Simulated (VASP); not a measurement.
Crystal: CdO2.

```
CELL_PARAMETERS angstrom
4.90609 0.00000 0.00000
0.00000 4.90609 0.00000
0.00000 0.00000 3.27958
ATOMIC_POSITIONS crystal
Cd 0.50000 0.50000 0.50000
Cd 0.00000 0.00000 0.00000
O 0.69557 0.69557 0.00000
O 0.80443 0.19557 0.50000
O 0.30443 0.30443 0.00000
O 0.19557 0.80443 0.50000
```

| Item | Value |
| --- | --- |
| Program | VASP 6.6.1 |
| Task | relaxation of cell and atoms |
| Functional | PBEsol |
| Potentials or basis | VASP PAW PBE potentials, release 64 (Cd_sv_GW, O) |
| Cutoff | 700 eV |
| k mesh | 4 × 4 × 6 |
| Occupations | fermi-dirac, width 0.03 eV |
| Spin | no spin polarisation |

At the start: pressure -1.7 GPa; volume 13.16 Å³/atom.

Where does the relaxation end?

Over 11 steps the energy falls by 14.7 meV/atom and the volume is 12.93 Å³/atom (-1.7 %); space group P4_2/mnm (No. 136, to 0.1 Å) before and after.

Step by step:
```tsv
step	energy change (eV)	largest force (eV/Å)	pressure (GPa)	volume (Å³)
1	0.0000	0.5111	-1.70	78.94
2	-0.0475	0.3078	0.73	77.35
3	-0.0541	0.1802	2.22	76.52
4	-0.0833	0.0194	0.64	77.51
5	-0.0860	0.0504	-0.04	77.96
6	-0.0861	0.0461	-0.01	77.93
7	-0.0876	0.0109	-0.21	77.92
8	-0.0880	0.0170	-0.36	77.90
9	-0.0882	0.0137	0.22	77.46
10	-0.0883	0.0148	0.02	77.60
11	-0.0884	0.0089	0.02	77.61
```

Final structure:
```xyz
6
Lattice="4.8206 0.0000 0.0000 0.0000 4.8206 0.0000 0.0000 0.0000 3.3396" Properties=species:S:1:pos:R:3 pbc="T T T"
Cd    2.4103    2.4103    1.6698
Cd    4.8206    4.8206    0.0000
O     3.3038    3.3038    3.3396
O     3.9271    0.8935    1.6698
O     1.5168    1.5168    0.0000
O     0.8935    3.9271    1.6698
```

Caveat: the PAW data sets were made with another functional, which shifts forces and pressure a little.

Timing: the PBEsol cell relaxation behind this (6 atoms in its input) took 18 min of wall time on one MPI rank of AMD EPYC 7R43 (Zen 3). The command was `mpirun -np 1 vasp_std > vasp.out`. The host was shared with other jobs.
